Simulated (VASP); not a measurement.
# Ag in VASP: a series of runs

Ag is run at these levels: PBE; tasks: single point.

Program: VASP 6.6.1. These are calculated values, not measurements. Logs are shortened: lines on timing, memory, paths and dates and some standing lists are left out, and cuts for length are marked.

**1. The cell of the first run**

The structure is tetragonal, space group I4/mmm (No. 139). Conventional cell: a = 2.912 Å, b = 2.912 Å, c = 4.211 Å, α = 90.00°, β = 90.00°, γ = 90.00°. Within 3.8 Å of Ag (site symmetry 4/mmm) lie 12 Ag at 2.91 to 2.94 Å.

**2. Single point, PBE (z stretched by +1.5 % at fixed volume)**

The input, INCAR:

```
ALGO = Normal
EDIFF = 1E-6
ENCUT = 500
GGA = PE
GGA_COMPAT = F
ISIF = 2
ISMEAR = -1
LASPH = T
LCHARG = F
LREAL = F
LWAVE = F
NBANDS = 12
NELM = 120
PREC = Accurate
SIGMA = 0.08
```

The input, KPOINTS:

```
k-points
0
Gamma
  16 16 16
```

The input, POSCAR:

```
Ag
1.0
    0.0000000000      2.0590008565      2.1055016720
    2.0590008565      0.0000000000      2.1055016720
    2.0590008565      2.0590008565      0.0000000000
Ag
1
Direct
    0.0000000000      0.0000000000      0.0000000000
```

Potentials or basis: VASP PAW PBE potentials, release 64 (Ag).

Launch:

```sh
$ cat potpaw_PBE.64/Ag/POTCAR > POTCAR
$ mpirun -np 1 vasp_std > vasp.out
```

OUTCAR:

```text
EDIFF = 1E-6
   ENCUT = 500
   GGA = PE
   ISIF = 2
   ISMEAR = -1
   LASPH = T
   LREAL = F
   NELM = 120
   PREC = Accurate

 ion  position               nearest neighbor table
   1  0.000  0.000  0.000-

  LATTYP: Found a body centered tetragonal cell.
 ALAT       =     2.9118669362
 C/A-ratio  =     1.4461523951

  Lattice vectors:

 A1 = (  -2.0590008565,   0.0000000000,   2.1055016720)
 A2 = (   2.0590008565,   0.0000000000,   2.1055016720)
 A3 = (   0.0000000000,   2.0590008565,  -2.1055016720)

Analysis of symmetry for initial positions (statically):
=====================================================================
 Subroutine PRICEL returns:
 Original cell was already a primitive cell.

 Routine SETGRP: Setting up the symmetry group for a
 body centered tetragonal supercell.

 Subroutine GETGRP returns: Found 16 space group operations
 (whereof 16 operations were pure point group operations)
 out of a pool of 16 trial point group operations.

The static configuration has the point symmetry D_4h.

Analysis of symmetry for dynamics (positions and initial velocities):
=====================================================================
 Subroutine PRICEL returns:
 Original cell was already a primitive cell.

 Routine SETGRP: Setting up the symmetry group for a
 body centered tetragonal supercell.

 Subroutine GETGRP returns: Found 16 space group operations
 (whereof 16 operations were pure point group operations)
 out of a pool of 16 trial point group operations.

The dynamic configuration has the point symmetry D_4h.

 Subroutine INISYM returns: Found 16 space group operations
 (whereof 16 operations are pure point group operations),
 and found     1 'primitive' translations

----------------------------------------------------------------------------------------

                                     Primitive cell

  volume of cell :      17.8525

  direct lattice vectors                    reciprocal lattice vectors
     0.000000000  2.059000856  2.105501672    -0.242836227  0.242836227  0.237473096
     2.059000856  0.000000000  2.105501672     0.242836227 -0.242836227  0.237473096
     2.059000856  2.059000856  0.000000000     0.242836227  0.242836227 -0.237473096

  length of vectors
     2.944931547  2.944931547  2.911866936     0.417531242  0.417531242  0.417531242

  position of ions in fractional coordinates (direct lattice)
     0.000000000  0.000000000  0.000000000

  ion indices of the primitive-cell ions
   primitive index   ion index
                 1           1

----------------------------------------------------------------------------------------

 KPOINTS: k-points

Automatic generation of k-mesh.
 Grid dimensions read from file:
 generate k-points for:   16   16   16

 Generating k-lattice:

  Cartesian coordinates                     Fractional coordinates (reciprocal lattice)
    -0.015177264  0.015177264  0.014842068     0.062500000  0.000000000  0.000000000
     0.015177264 -0.015177264  0.014842068     0.000000000  0.062500000  0.000000000
     0.015177264  0.015177264 -0.014842068     0.000000000  0.000000000  0.062500000

  Length of vectors
     0.026095703  0.026095703  0.026095703

  Shift w.r.t. Gamma in fractional coordinates (k-lattice)
     0.000000000  0.000000000  0.000000000

 Subroutine IBZKPT returns following result:
 ===========================================

 Found    349 irreducible k-points:

 Following reciprocal coordinates:
            Coordinates               Weight
  0.000000  0.000000  0.000000      1.000000
  0.062500  0.000000  0.000000      8.000000
  0.125000  0.000000  0.000000      8.000000
  0.187500 -0.000000  0.000000      8.000000
  0.250000  0.000000  0.000000      8.000000
  0.312500 -0.000000  0.000000      8.000000
[... 16 lines left out ...]
 -0.125000  0.062500  0.000000      8.000000
 -0.062500  0.062500  0.000000      4.000000
 [... further k-points ...]
   k-points           NKPTS =    349   k-points in BZ     NKDIM =    349   number of bands    NBANDS=     12
   number of dos      NEDOS =    301   number of ions     NIONS =      1
   total plane-waves  NPLWV =  13824
   dimension x,y,z NGX =    24 NGY =   24 NGZ =   24
   dimension x,y,z NGXF=    48 NGYF=   48 NGZF=   48
   ions per type =               1
   NGX,Y,Z   is equivalent  to a cutoff of  13.55, 13.55, 13.70 a.u.
   NGXF,Y,Z  is equivalent  to a cutoff of  27.10, 27.10, 27.40 a.u.
 SYSTEM =  unknown system
   PREC   = accura    normal or accurate (medium, high low for compatibility)
   ISTART =      0    job   : 0-new  1-cont  2-samecut
   ICHARG =      2    charge: 1-file 2-atom 10-const
   ISPIN  =      1    spin polarized calculation?
   LNONCOLLINEAR =      F non collinear calculations
   LSORBIT =      F    spin-orbit coupling
   LASPH  =      T    aspherical Exc in radial PAW
   ENCUT  =  500.0 eV  36.75 Ry    6.06 a.u.   5.37  5.37  5.31*2*pi/ulx,y,z
   NELM   =    120;   NELMIN=  2; NELMDL= -5     # of ELM steps
   EDIFF  = 0.1E-05   stopping-criterion for ELM
   LREAL  =      F    real-space projection
   EDIFFG = 0.1E-04   stopping-criterion for IOM
   NSW    =      0    number of steps for IOM
   IBRION =     -1    ionic relax: 0-MD 1-quasi-New 2-CG
   NFREE  =      0    steps in history (QN), initial steepest desc. (CG)
   ISIF   =      2    stress and relaxation
   ISYM   =      2    0-nonsym 1-usesym 2-fastsym
   POTIM  = 0.5000    time-step for ionic-motion
   TEBEG  =    0.0;   TEEND  =   0.0 temperature during run
   PSTRESS=    0.0 pullay stress
   NELECT =      11.0000    total number of electrons
   NUPDOWN=      -1.0000    fix difference up-down
   EMIN   =  10.00;   EMAX   =-10.00  energy-range for DOS
   EFERMI =   0.00;   METHOD = LEGACY
   ISMEAR =    -1;   SIGMA  =   0.08  broadening in eV -4-tet -1-fermi 0-gaus
   EFERMI_NEDOS =   21; number of points for ismear=-14 and -15
   IALGO  =     38    algorithm
   IMIX   =      4    mixing-type and parameters
     AMIX     =   0.40;   BMIX     =  1.00
     AMIX_MAG =   1.60;   BMIX_MAG =  1.00
  volume/ion in A,a.u.               =      17.85       120.47
  Fermi-wavevector in a.u.,A,eV,Ry     =   1.393070  2.632520 26.404053  1.940643
  Thomas-Fermi vector in A             =   2.516751
   LORBIT       =      0    0 simple, 1 ext, 2 COOP (PROOUT), +10 PAW based schemes
   GGA     = PE    functional components
   LHFCALC =     F    Hartree Fock is set to
   AEXX    =    0.0000 exact exchange contribution
   IVDW    =     0    specifies the selected vdW correction
   LEPSILON=     F    determine dielectric tensor
   LRPA    =     F    only Hartree local field effects (RPA)
 non-spin polarized calculation
  energy-cutoff  :      500.00
  volume of cell :       17.85
 maximum number of plane-waves:       467
 NGX is ok and might be reduce to    24
   NGX = 11   NGY = 11   NGZ = 11

 number of electron      11.0000000 magnetization

 Free energy of the ion-electron system (eV)
  ---------------------------------------------------
  ext. energy  EPLUGINS =         0.00000000
  ---------------------------------------------------
  free energy    TOTEN  =        -2.72139072 eV

  energy without entropy =       -2.71599957  energy(sigma->0) =       -2.71869515

 E-fermi :   7.7761     XC(G=0): -11.9373

 val. band max:        7.7417866324   @ k =   0.5000  -0.0000   0.0625
 cond. band min:       7.7770276747   @ k =   0.5000   0.0625   0.1875
 fundamental gap:      0.0352410423
 Fermi energy:         7.7760942784

 k-point     1 :       0.0000    0.0000    0.0000
  band No.  band energies     occupation
      1       0.3716      2.00000
      2       3.0754      2.00000
      3       3.2081      2.00000
      4       3.2081      2.00000
      5       4.0460      2.00000
      6       4.1819      2.00000
      7      23.7325      0.00000
      8      26.8655      0.00000
      9      27.1162      0.00000
     10      27.1162      0.00000
     11      31.7276      0.00000
     12      32.5094      0.00000

 k-point     2 :       0.0625    0.0000    0.0000
  band No.  band energies     occupation
      1       0.4893      2.00000
      2       3.0847      2.00000
      3       3.2048      2.00000
      4       3.2392      2.00000
      5       4.0366      2.00000
      6       4.1679      2.00000
      7      23.7306      0.00000
      8      26.0064      0.00000
      9      26.9873      0.00000
     10      27.1460      0.00000
     11      31.6304      0.00000
     12      32.4410      0.00000

 k-point     3 :       0.1250    0.0000    0.0000
  band No.  band energies     occupation
      1       0.8257      2.00000
      2       3.0691      2.00000
      3       3.2440      2.00000
      4       3.3179      2.00000
      5       4.0264      2.00000
      6       4.1409      2.00000
      7      23.0703      0.00000
      8      24.7157      0.00000
      9      27.0408      0.00000
     10      27.2024      0.00000
     11      30.6634      0.00000
     12      31.9616      0.00000
[... 286 lines left out ...]
 k-point    23 :      -0.1250    0.0625    0.0000
  band No.  band energies     occupation
      1       1.0814      2.00000
      2       3.0400      2.00000
      3       3.2841      2.00000
      4       3.3724      2.00000
      5       4.0352      2.00000
      6       4.1374      2.00000
      7      22.5085      0.00000
      8      23.9753      0.00000
      9      26.2142      0.00000
     10      28.2669      0.00000
     11      29.7802      0.00000
     12      32.0578      0.00000

 k-point    24 :      -0.0625    0.0625    0.0000
  band No.  band energies     occupation
      1       0.6853      2.00000
      2       3.1205      2.00000
      3       3.1838      2.00000
      4       3.2816      2.00000
      5       4.0740      2.00000
      6       4.1033      2.00000
      7      23.6325      0.00000
      8      25.0507      0.00000
      9      26.2800      0.00000
     10      27.7020      0.00000
     11      30.9893      0.00000
     12      32.4272      0.00000

 [... further k-points ...]
[... 5 lines left out ...]
  --------------------------------------------------------------------------------------
  -------------------------------------------------------------------------------------
  Total        0.0143930      0.0143930     -0.0644260      0.0000000      0.0000000      0.0000000
  in kB        1.2917003      1.2917003     -5.7819368      0.0000000      0.0000000      0.0000000
  external PRESSURE =      -1.0661787 kB  Pullay stress =       0.0000000 kB

 VOLUME and BASIS-vectors are now :
 -----------------------------------------------------------------------------
  energy-cutoff  :      500.00
  volume of cell :       17.85
      direct lattice vectors                 reciprocal lattice vectors
     0.000000000  2.059000856  2.105501672    -0.242836227  0.242836227  0.237473096
     2.059000856  0.000000000  2.105501672     0.242836227 -0.242836227  0.237473096
     2.059000856  2.059000856  0.000000000     0.242836227  0.242836227 -0.237473096

 POSITION                                       TOTAL-FORCE (eV/Angst)
 -----------------------------------------------------------------------------------
      0.00000      0.00000      0.00000         0.000000     -0.000000      0.000000
 -----------------------------------------------------------------------------------
    total drift:                               -0.000000      0.000000      0.000000

  FREE ENERGIE OF THE ION-ELECTRON SYSTEM (eV)
  ---------------------------------------------------
  free  energy   TOTEN  =        -2.7213907209 eV

  energy  without entropy=       -2.7159995712  energy(sigma->0) =       -2.71869515
```

It took 38 s on 1 thread of Intel Xeon (Emerald Rapids), shared host; peak memory 0.19 GiB.

Results:

```
Free energy            : -2.7214 eV
Pressure               : -0.1 GPa
Band gap on the k mesh : zero (an odd number of electrons rules out a gap without spin polarisation)
```

**3. Single point, PBE**

The input, INCAR:

```
SYSTEM = Ag
  PREC = Accurate
  ENCUT = 500
  EDIFF = 1E-6
  ISMEAR = -1
  SIGMA = 0.08
  LREAL = .False.
  LASPH = .True.
  NELM = 120
  ALGO = Normal
  ISIF = 2
  LWAVE = .False.
  LCHARG = .False.
  GGA = PE
  NBANDS = 12
  GGA_COMPAT = .False.
```

The input, KPOINTS:

```
regular mesh
0
Gamma
  16 16 16
  0 0 0
```

The input, POSCAR:

```
Ag
1.0
    0.0000000000      2.0743858838      2.0743858838
    2.0743858838      0.0000000000      2.0743858838
    2.0743858838      2.0743858838      0.0000000000
Ag
1
Direct
    0.0000000000      0.0000000000      0.0000000000
```

Potentials or basis: VASP PAW PBE potentials, release 64 (Ag).

Launch:

```sh
$ cat potpaw_PBE.64/Ag/POTCAR > POTCAR
$ mpirun -np 1 vasp_std > vasp.out
```

It took 19 s on 1 thread of Intel Xeon (Emerald Rapids), shared host; peak memory 0.16 GiB.

Results (log left out):

```
Free energy            : -2.7220 eV
Pressure               : -0.1 GPa
Band gap on the k mesh : zero (an odd number of electrons rules out a gap without spin polarisation)
```

Levels at points of the mesh, in eV from the Fermi level:
| k point | band 3 | band 4 | band 5 | band 6 | band 7 | band 8 | band 9 | band 10 |
| --- | --- | --- | --- | --- | --- | --- | --- | --- |
| (0.00, 0.00, 0.00) | -4.61 | -4.61 | -3.66 | -3.66 | 15.95 | 19.26 | 19.26 | 19.26 |
| (0.50, 0.00, 0.00) | -4.63 | -2.93 | -2.93 | -0.24 | 3.39 | 15.18 | 17.43 | 17.43 |
| (0.50, 0.50, 0.00) | -2.96 | -2.73 | -2.73 | 1.68 | 6.42 | 10.46 | 10.46 | 16.68 |

**4. Single point, PBE**

The input, INCAR:

```
PREC = Accurate
ENCUT = 500
EDIFF = 1E-6
ISMEAR = -1
SIGMA = 0.01
LREAL = False
LASPH = True
NELM = 120
ALGO = Normal
ISIF = 2
LWAVE = False
LCHARG = False
GGA = PE
NBANDS = 12
GGA_COMPAT = False
```

The input, KPOINTS:

```
Automatic mesh
0
Gamma
  16 16 16
```

POSCAR is that of step 3.

Potentials or basis: VASP PAW PBE potentials, release 64 (Ag).

Launch:

```sh
$ cat potpaw_PBE.64/Ag/POTCAR > POTCAR
$ mpirun -np 1 vasp_std > vasp.out
```

OUTCAR:

```text
PREC = Accurate
   ENCUT = 500
   EDIFF = 1E-6
   ISMEAR = -1
   LREAL = False
   LASPH = True
   NELM = 120
   ISIF = 2
   GGA = PE

 ion  position               nearest neighbor table
   1  0.000  0.000  0.000-

  LATTYP: Found a face centered cubic cell.
 ALAT       =     4.1487717676

  Lattice vectors:

 A1 = (   0.0000000000,   2.0743858838,   2.0743858838)
 A2 = (   2.0743858838,   0.0000000000,   2.0743858838)
 A3 = (   2.0743858838,   2.0743858838,   0.0000000000)

Analysis of symmetry for initial positions (statically):
=====================================================================
 Subroutine PRICEL returns:
 Original cell was already a primitive cell.

 Routine SETGRP: Setting up the symmetry group for a
 face centered cubic supercell.

 Subroutine GETGRP returns: Found 48 space group operations
 (whereof 48 operations were pure point group operations)
 out of a pool of 48 trial point group operations.

The static configuration has the point symmetry O_h .

Analysis of symmetry for dynamics (positions and initial velocities):
[... 160 lines left out ...]
 cond. band min:       7.7636470814   @ k =   0.5000   0.1875   0.0625
 fundamental gap:      0.0302373092
 Fermi energy:         7.7516835710

 k-point     1 :       0.0000    0.0000    0.0000
  band No.  band energies     occupation
      1       0.3714      2.00000
      2       3.1632      2.00000
      3       3.1632      2.00000
      4       3.1632      2.00000
      5       4.1159      2.00000
      6       4.1159      2.00000
      7      23.7252      0.00000
      8      27.0314      0.00000
      9      27.0314      0.00000
     10      27.0314      0.00000
     11      31.7287      0.00000
     12      32.5859      0.00000
[... 331 lines left out ...]
 k-point    24 :      -0.0625    0.0625    0.0000
  band No.  band energies     occupation
      1       0.6807      2.00000
      2       3.0847      2.00000
      3       3.2376      2.00000
      4       3.2643      2.00000
      5       4.0435      2.00000
      6       4.1353      2.00000
      7      23.6521      0.00000
      8      25.0430      0.00000
      9      26.3935      0.00000
     10      27.6007      0.00000
     11      30.8138      0.00000
     12      32.5367      0.00000

 [... further k-points ...]
[... 5 lines left out ...]
  --------------------------------------------------------------------------------------
  -------------------------------------------------------------------------------------
  Total       -0.0147927     -0.0147927     -0.0147927      0.0000000      0.0000000      0.0000000
  in kB       -1.3275776     -1.3275776     -1.3275776      0.0000000      0.0000000      0.0000000
  external PRESSURE =      -1.3275776 kB  Pullay stress =       0.0000000 kB

 VOLUME and BASIS-vectors are now :
 -----------------------------------------------------------------------------
  energy-cutoff  :      500.00
  volume of cell :       17.85
      direct lattice vectors                 reciprocal lattice vectors
     0.000000000  2.074385884  2.074385884    -0.241035192  0.241035192  0.241035192
     2.074385884  0.000000000  2.074385884     0.241035192 -0.241035192  0.241035192
     2.074385884  2.074385884  0.000000000     0.241035192  0.241035192 -0.241035192

 POSITION                                       TOTAL-FORCE (eV/Angst)
 -----------------------------------------------------------------------------------
      0.00000      0.00000      0.00000         0.000000      0.000000      0.000000
 -----------------------------------------------------------------------------------
    total drift:                               -0.000000      0.000000      0.000000

  FREE ENERGIE OF THE ION-ELECTRON SYSTEM (eV)
  ---------------------------------------------------
  free  energy   TOTEN  =        -2.7188071025 eV

  energy  without entropy=       -2.7186127096  energy(sigma->0) =       -2.71870991
```

OSZICAR:

```text
N       E                     dE             d eps       ncg     rms          rms(c)
DAV:   1     0.513270410612E+02    0.51327E+02   -0.53440E+03  3528   0.797E+02
DAV:   2    -0.216887763770E+01   -0.53496E+02   -0.50639E+02  4032   0.189E+02
DAV:   3    -0.295718546555E+01   -0.78831E+00   -0.78791E+00  4108   0.244E+01
DAV:   4    -0.295968143707E+01   -0.24960E-02   -0.24959E-02  3948   0.144E+00
DAV:   5    -0.295970267301E+01   -0.21236E-04   -0.21235E-04  4232   0.119E-01    0.463E+00
DAV:   6    -0.272771100426E+01    0.23199E+00   -0.94632E-01  3780   0.863E+00    0.308E+00
DAV:   7    -0.272129359104E+01    0.64174E-02   -0.73593E-03  4064   0.821E-01    0.176E+00
DAV:   8    -0.271879389807E+01    0.24997E-02   -0.70013E-04  3884   0.203E-01    0.776E-02
DAV:   9    -0.271880201454E+01   -0.81165E-05   -0.89834E-06  4156   0.222E-02    0.245E-02
DAV:  10    -0.271880747066E+01   -0.54561E-05   -0.41629E-06  3924   0.193E-02    0.469E-03
DAV:  11    -0.271880710249E+01    0.36817E-06   -0.86298E-08  2140   0.249E-03
   1 F= -.27188071E+01 E0= -.27187099E+01  d E =-.194393E-03
```

Run time: 14 s. Hardware: 1 thread of Intel Xeon 8481C, shared host; peak memory 0.16 GiB.

What came out:

```
Free energy            : -2.7188 eV
Pressure               : -0.1 GPa
Band gap on the k mesh : zero (an odd number of electrons rules out a gap without spin polarisation)
```

Levels at points of the mesh, in eV from the Fermi level:
| k point | band 2 | band 3 | band 4 | band 5 | band 6 | band 7 | band 8 | band 9 | band 10 | band 11 |
| --- | --- | --- | --- | --- | --- | --- | --- | --- | --- | --- |
| (0.00, 0.00, 0.00) | -4.59 | -4.59 | -4.59 | -3.64 | -3.64 | 15.97 | 19.28 | 19.28 | 19.28 | 23.98 |
| (0.50, 0.00, 0.00) | -4.61 | -4.61 | -2.90 | -2.90 | -0.22 | 3.41 | 15.20 | 17.45 | 17.45 | 22.26 |
| (0.50, 0.50, 0.00) | -5.97 | -2.93 | -2.71 | -2.71 | 1.71 | 6.45 | 10.49 | 10.49 | 16.70 | 16.72 |

**5. Overview**

| cell | smearing | gap on the mesh (eV) | pressure (GPa) |
| --- | --- | --- | --- |
| a = 2.945, b = 2.945, c = 2.912 Å, angles 60.4, 60.4, 59.3°, 1 atom | fermi-dirac 0.08 eV | none | -0.1 |
| a = 2.934 Å, angles 60.0°, 1 atom | fermi-dirac 0.08 eV | none | -0.1 |
| a = 2.934 Å, angles 60.0°, 1 atom | fermi-dirac 0.01 eV | none | -0.1 |

Alike in all rows: task single point; level PBE; potentials or basis VASP PAW PBE potentials, release 64 (Ag); no spin polarisation; k mesh 16 × 16 × 16; cutoff (eV) 500.

Absolute energies hang on the potentials; compare differences alone.

The gap in the log of VASP goes by the Fermi energy; the results here count the filled bands.